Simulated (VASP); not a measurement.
# LuC in VASP: further runs

Runs on LuC. Level: r2SCAN. Tasks: single point.

Everything below comes from runs of VASP 6.6.1. Logs are shortened: lines on timing, memory, paths and dates and some standing lists are left out, and cuts for length are marked.

### Step 1. The cell of the first run

The structure is cubic, space group F-43m (No. 216). The conventional cell has a = 5.223 Å, b = 5.223 Å, c = 5.223 Å, α = 90.00°, β = 90.00°, γ = 90.00°. Lu (site symmetry -43m) has 4 C at 2.26 Å within 3.0 Å. C (site symmetry -43m) has 4 Lu at 2.26 Å within 3.0 Å.

### Step 2. Single point, r2SCAN (17.81 Å³/atom)

POSCAR reads:

```
LuC
1.0
    0.0000000000      2.6115187936      2.6115187936
    2.6115187936      0.0000000000      2.6115187936
    2.6115187936      2.6115187936      0.0000000000
Lu C
1 1
Direct
    0.0000000000      0.0000000000      0.0000000000
    0.2500000000      0.2500000000      0.2500000000
```

INCAR.step1 reads:

```
PREC     = Accurate       # precision mode
ENCUT    = 520            # plane-wave cutoff, eV
ISMEAR   = 0              # smearing method
SIGMA    = 0.05           # smearing width, eV
LREAL    = False          # projectors in reciprocal space
LASPH    = True           # aspherical terms in the spheres
NELM     = 80             # most SCF steps
NBANDS   = 22             # bands
GGA      = PE             # functional
ALGO     = Normal         # electronic algorithm
EDIFF    = 1E-4           # SCF threshold, eV
LWAVE    = True           # write WAVECAR
LCHARG   = False          # write CHGCAR
```

INCAR.step2 reads:

```
PREC     = Accurate       # precision mode
ENCUT    = 520            # plane-wave cutoff, eV
EDIFF    = 1E-6           # SCF threshold, eV
ISMEAR   = 0              # smearing method
SIGMA    = 0.05           # smearing width, eV
LREAL    = False          # projectors in reciprocal space
LASPH    = True           # aspherical terms in the spheres
NELM     = 80             # most SCF steps
ALGO     = Normal         # electronic algorithm
ISIF     = 2              # what is computed and relaxed
LWAVE    = False          # write WAVECAR
LCHARG   = True           # write CHGCAR
METAGGA  = R2SCAN         # meta-GGA
LMIXTAU  = True         
LELF     = True           # ELF
LVHAR    = True         
NBANDS   = 22             # bands
ISTART   = 1
```

KPOINTS reads:

```
Automatic mesh
0
Gamma
  12 12 12
```

Potentials or basis: VASP PAW PBE potentials, release 64 (Lu, C).

Command:

```console
$ cat potpaw_PBE.64/Lu/POTCAR potpaw_PBE.64/C/POTCAR > POTCAR
$ cp INCAR.step1 INCAR
$ mpirun -np 1 vasp_std > vasp.out
$ cp INCAR.step2 INCAR
$ mpirun -np 1 vasp_std > vasp.out
```

OUTCAR:

```text
PREC = Accurate
   ENCUT = 520
   EDIFF = 1E-6
   ISMEAR = 0
   LREAL = False
   LASPH = True
   NELM = 80
   ISIF = 2
   METAGGA = R2SCAN
   ISTART = 1

 ion  position               nearest neighbor table
   1  0.000  0.000  0.000-   2 2.26   2 2.26   2 2.26   2 2.26
   2  0.250  0.250  0.250-   1 2.26   1 2.26   1 2.26   1 2.26

  LATTYP: Found a face centered cubic cell.
 ALAT       =     5.2230375872

  Lattice vectors:

 A1 = (   0.0000000000,   2.6115187936,   2.6115187936)
 A2 = (   2.6115187936,   0.0000000000,   2.6115187936)
 A3 = (   2.6115187936,   2.6115187936,   0.0000000000)

Analysis of symmetry for initial positions (statically):
=====================================================================
 Subroutine PRICEL returns:
 Original cell was already a primitive cell.

 Routine SETGRP: Setting up the symmetry group for a
 face centered cubic supercell.

 Subroutine GETGRP returns: Found 24 space group operations
 (whereof 24 operations were pure point group operations)
 out of a pool of 48 trial point group operations.

The static configuration has the point symmetry T_d .

Analysis of symmetry for dynamics (positions and initial velocities):
=====================================================================
 Subroutine PRICEL returns:
 Original cell was already a primitive cell.

 Routine SETGRP: Setting up the symmetry group for a
 face centered cubic supercell.

 Subroutine GETGRP returns: Found 24 space group operations
 (whereof 24 operations were pure point group operations)
 out of a pool of 48 trial point group operations.

The dynamic configuration has the point symmetry T_d .

 Subroutine INISYM returns: Found 24 space group operations
 (whereof 24 operations are pure point group operations),
 and found     1 'primitive' translations

----------------------------------------------------------------------------------------

                                     Primitive cell

  volume of cell :      35.6213

  direct lattice vectors                    reciprocal lattice vectors
     0.000000000  2.611518794  2.611518794    -0.191459468  0.191459468  0.191459468
     2.611518794  0.000000000  2.611518794     0.191459468 -0.191459468  0.191459468
     2.611518794  2.611518794  0.000000000     0.191459468  0.191459468 -0.191459468

  length of vectors
     3.693245296  3.693245296  3.693245296     0.331617527  0.331617527  0.331617527

  position of ions in fractional coordinates (direct lattice)
     0.000000000  0.000000000  0.000000000
     0.250000000  0.250000000  0.250000000

  ion indices of the primitive-cell ions
   primitive index   ion index
                 1           1
                 2           2

----------------------------------------------------------------------------------------

 KPOINTS: Automatic mesh

Automatic generation of k-mesh.
 Grid dimensions read from file:
 generate k-points for:   12   12   12

 Generating k-lattice:

  Cartesian coordinates                     Fractional coordinates (reciprocal lattice)
    -0.015954956  0.015954956  0.015954956     0.083333333  0.000000000  0.000000000
     0.015954956 -0.015954956  0.015954956     0.000000000  0.083333333  0.000000000
     0.015954956  0.015954956 -0.015954956     0.000000000  0.000000000  0.083333333

  Length of vectors
     0.027634794  0.027634794  0.027634794

  Shift w.r.t. Gamma in fractional coordinates (k-lattice)
     0.000000000  0.000000000  0.000000000

 Subroutine IBZKPT returns following result:
 ===========================================

 Found     72 irreducible k-points:

 Following reciprocal coordinates:
            Coordinates               Weight
  0.000000  0.000000  0.000000      1.000000
  0.083333  0.000000  0.000000      8.000000
  0.166667  0.000000  0.000000      8.000000
  0.250000  0.000000  0.000000      8.000000
  0.333333  0.000000  0.000000      8.000000
  0.416667  0.000000  0.000000      8.000000
[... 16 lines left out ...]
  0.500000  0.166667  0.000000     24.000000
 -0.416667  0.166667  0.000000     24.000000
 [... further k-points ...]
   k-points           NKPTS =     72   k-points in BZ     NKDIM =     72   number of bands    NBANDS=     22
   number of dos      NEDOS =    301   number of ions     NIONS =      2
   total plane-waves  NPLWV =  21952
   dimension x,y,z NGX =    28 NGY =   28 NGZ =   28
   dimension x,y,z NGXF=    56 NGYF=   56 NGZF=   56
   ions per type =               1   1
   NGX,Y,Z   is equivalent  to a cutoff of  12.60, 12.60, 12.60 a.u.
   NGXF,Y,Z  is equivalent  to a cutoff of  25.21, 25.21, 25.21 a.u.
 SYSTEM =  unknown system
   PREC   = accura    normal or accurate (medium, high low for compatibility)
   ISTART =      1    job   : 0-new  1-cont  2-samecut
   ICHARG =      0    charge: 1-file 2-atom 10-const
   ISPIN  =      1    spin polarized calculation?
   LNONCOLLINEAR =      F non collinear calculations
   LSORBIT =      F    spin-orbit coupling
   LASPH  =      T    aspherical Exc in radial PAW
   ENCUT  =  520.0 eV  38.22 Ry    6.18 a.u.   6.87  6.87  6.87*2*pi/ulx,y,z
   NELM   =     80;   NELMIN=  2; NELMDL=  0     # of ELM steps
   EDIFF  = 0.1E-05   stopping-criterion for ELM
   LREAL  =      F    real-space projection
   EDIFFG = 0.1E-04   stopping-criterion for IOM
   NSW    =      0    number of steps for IOM
   IBRION =     -1    ionic relax: 0-MD 1-quasi-New 2-CG
   NFREE  =      0    steps in history (QN), initial steepest desc. (CG)
   ISIF   =      2    stress and relaxation
   ISYM   =      2    0-nonsym 1-usesym 2-fastsym
   POTIM  = 0.5000    time-step for ionic-motion
   TEBEG  =    0.0;   TEEND  =   0.0 temperature during run
   PSTRESS=    0.0 pullay stress
   NELECT =      29.0000    total number of electrons
   NUPDOWN=      -1.0000    fix difference up-down
   EMIN   =  10.00;   EMAX   =-10.00  energy-range for DOS
   EFERMI =   0.00;   METHOD = LEGACY
   ISMEAR =     0;   SIGMA  =   0.05  broadening in eV -4-tet -1-fermi 0-gaus
   EFERMI_NEDOS =   21; number of points for ismear=-14 and -15
   IALGO  =     38    algorithm
   IMIX   =      4    mixing-type and parameters
     AMIX     =   0.40;   BMIX     =  1.00
     AMIX_MAG =   1.60;   BMIX_MAG =  1.00
  volume/ion in A,a.u.               =      17.81       120.19
  Fermi-wavevector in a.u.,A,eV,Ry     =   1.528637  2.888705 31.793153  2.336731
  Thomas-Fermi vector in A             =   2.636368
   LORBIT       =      0    0 simple, 1 ext, 2 COOP (PROOUT), +10 PAW based schemes
   METAGGA = R2SCAN    functional components
   LHFCALC =     F    Hartree Fock is set to
   AEXX    =    0.0000 exact exchange contribution
   IVDW    =     0    specifies the selected vdW correction
   LEPSILON=     F    determine dielectric tensor
   LRPA    =     F    only Hartree local field effects (RPA)
 non-spin polarized calculation
 Gauss-broadening in eV      SIGMA  =   0.05
  energy-cutoff  :      520.00
  volume of cell :       35.62
 maximum number of plane-waves:       982
   NGX = 13   NGY = 13   NGZ = 13

 number of electron      28.9999995 magnetization

 Free energy of the ion-electron system (eV)
  ---------------------------------------------------
  ext. energy  EPLUGINS =         0.00000000
  ---------------------------------------------------
  free energy    TOTEN  =       -47.32316318 eV

  energy without entropy =      -47.32006209  energy(sigma->0) =      -47.32161263

 E-fermi :   1.2683     XC(G=0): -11.5468

 val. band max:        1.2652771715   @ k =   0.4167   0.2500   0.0000
 cond. band min:       1.2688682885   @ k =  -0.4167   0.4167   0.0833
 fundamental gap:      0.0035911171
 Fermi energy:         1.2682753619

 k-point     1 :       0.0000    0.0000    0.0000
  band No.  band energies     occupation
      1     -54.4954      2.00000
      2     -24.4499      2.00000
      3     -24.4499      2.00000
      4     -24.4499      2.00000
      5      -9.0395      2.00000
      6      -2.0378      2.00000
[... 14 lines left out ...]
     21      11.6707      0.00000
     22      16.7523      0.00000

 k-point     2 :       0.0833    0.0000    0.0000
  band No.  band energies     occupation
      1     -54.4944      2.00000
      2     -24.4761      2.00000
      3     -24.4535      2.00000
      4     -24.4535      2.00000
      5      -8.9445      2.00000
      6      -2.0388      2.00000
[... 14 lines left out ...]
     21      11.8860      0.00000
     22      15.6458      0.00000

 k-point     3 :       0.1667    0.0000    0.0000
  band No.  band energies     occupation
      1     -54.4917      2.00000
      2     -24.5466      2.00000
      3     -24.4631      2.00000
      4     -24.4631      2.00000
      5      -8.6851      2.00000
      6      -2.0397      2.00000
[... 14 lines left out ...]
     21      12.2327      0.00000
     22      13.8796      0.00000

 k-point     4 :       0.2500    0.0000    0.0000
  band No.  band energies     occupation
      1     -54.4881      2.00000
      2     -24.6409      2.00000
      3     -24.4762      2.00000
      4     -24.4762      2.00000
      5      -8.3332      2.00000
      6      -2.0353      2.00000
[... 14 lines left out ...]
     21      12.1234      0.00000
     22      12.3828      0.00000

 k-point     5 :       0.3333    0.0000    0.0000
  band No.  band energies     occupation
      1     -54.4844      2.00000
      2     -24.7329      2.00000
      3     -24.4893      2.00000
      4     -24.4893      2.00000
      5      -7.9882      2.00000
      6      -2.0213      2.00000
[... 417 lines left out ...]
 k-point    22 :       0.4167    0.1667    0.0000
  band No.  band energies     occupation
      1     -54.4813      2.00000
      2     -24.7505      2.00000
      3     -24.5365      2.00000
      4     -24.5213      2.00000
      5      -7.6905      2.00000
      6      -2.0765      2.00000
[... 14 lines left out ...]
     21      11.8795      0.00000
     22      13.4770      0.00000

 k-point    23 :       0.5000    0.1667    0.0000
  band No.  band energies     occupation
      1     -54.4795      2.00000
      2     -24.7895      2.00000
      3     -24.5560      2.00000
      4     -24.5223      2.00000
      5      -7.5195      2.00000
      6      -2.0762      2.00000
[... 14 lines left out ...]
     21      11.3080      0.00000
     22      14.3500      0.00000

 k-point    24 :      -0.4167    0.1667    0.0000
  band No.  band energies     occupation
      1     -54.4792      2.00000
      2     -24.7927      2.00000
      3     -24.5674      2.00000
      4     -24.5154      2.00000
      5      -7.4983      2.00000
      6      -2.0741      2.00000
[... 14 lines left out ...]
     21      10.8763      0.00000
     22      14.4659      0.00000

 [... further k-points ...]
[... 5 lines left out ...]
  --------------------------------------------------------------------------------------
  -------------------------------------------------------------------------------------
  Total        0.6877939      0.6877939      0.6877939      0.0000000      0.0000000      0.0000000
  in kB       30.9356647     30.9356647     30.9356647      0.0000000      0.0000000      0.0000000
  external PRESSURE =      30.9356647 kB  Pullay stress =       0.0000000 kB

 VOLUME and BASIS-vectors are now :
 -----------------------------------------------------------------------------
  energy-cutoff  :      520.00
  volume of cell :       35.62
      direct lattice vectors                 reciprocal lattice vectors
     0.000000000  2.611518794  2.611518794    -0.191459468  0.191459468  0.191459468
     2.611518794  0.000000000  2.611518794     0.191459468 -0.191459468  0.191459468
     2.611518794  2.611518794  0.000000000     0.191459468  0.191459468 -0.191459468

 POSITION                                       TOTAL-FORCE (eV/Angst)
 -----------------------------------------------------------------------------------
      0.00000      0.00000      0.00000        -0.000000     -0.000000     -0.000000
      1.30576      1.30576      1.30576         0.000000      0.000000      0.000000
 -----------------------------------------------------------------------------------
    total drift:                                0.000001      0.000001      0.000001

  FREE ENERGIE OF THE ION-ELECTRON SYSTEM (eV)
  ---------------------------------------------------
  free  energy   TOTEN  =       -47.3231631773 eV

  energy  without entropy=      -47.3200620918  energy(sigma->0) =      -47.32161263
```

Wall time 2.3 min (1 thread of Intel Xeon Platinum 8488C (Sapphire Rapids), shared host); peak memory 0.21 GiB.

Results:

* Free energy: -47.3232 eV
* Pressure: 3.1 GPa
* Band gap on the k mesh: zero (an odd number of electrons rules out a gap without spin polarisation)

Caveat: the cell stands under pressure; the PAW data sets were made with another functional, which shifts forces and pressure a little; spin-orbit coupling is left out, which moves the levels of the heavy elements; an odd number of electrons without spin polarisation forces a metal; a magnetic or distorted state may lie lower.

(Continued in part 2 of 2.)
